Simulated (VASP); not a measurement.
A run of VASP 6.6.1 is set up as follows.

Contents of INCAR:

```
PREC = Accurate
ENCUT = 520
EDIFF = 1E-7
ISMEAR = 0
SIGMA = 0.05
LREAL = False
LASPH = True
NELM = 80
ALGO = Normal
ISIF = 2
LWAVE = False
LCHARG = False
GGA = PS
NBANDS = 30
```

Contents of KPOINTS:

```
regular mesh
0
Gamma
  6 6 6
```

Contents of POSCAR:

```
CsPbCl3
1.0
    3.9732055433      2.4155736077      3.3298175613
   -3.9732055433      2.4155736077      3.3298175613
    0.0000000000     -4.4662202622      3.0717502912
Cs Pb Cl
1 1 3
Direct
    0.5000000000      0.5000000000      0.5000000000
    0.0000000000      0.0000000000      0.0000000000
    0.5000000000      0.0001652038      0.9998347962
    0.0001652038      0.9998347962      0.5000000000
    0.9998347962      0.5000000000      0.0001652038
```

Potentials or basis: VASP PAW PBE potentials, release 64 (Cs_sv, Pb_d, Cl).

The run is started by

```console
$ cat potpaw_PBE.64/Cs_sv/POTCAR potpaw_PBE.64/Pb_d/POTCAR potpaw_PBE.64/Cl/POTCAR > POTCAR
$ mpirun -np 1 vasp_std > vasp.out
```

Problem. What does it give for the band gap on the k mesh?

Solution. 1.59 eV.

Problem. Predict the pressure.

Solution. 0.2 GPa.

Stress tensor (GPa, compression positive):
```
-0.65  0.00  0.00
 0.00  1.02 -1.54
 0.00 -1.54  0.14
```

Caveat: the cell differs from its parent crystal (strain +0.0750 x Voigt [0, 0, 0, 1, 0, 0]); the PAW data sets were made with another functional, which shifts forces and pressure a little; spin-orbit coupling is left out, which moves the levels of the heavy elements. A k mesh can miss the band edges.

Timing: the PBEsol single point behind this (5 atoms in its input) needed 5.1 min on one MPI rank of Intel Xeon 8481C. The host was shared, so the time is rough.
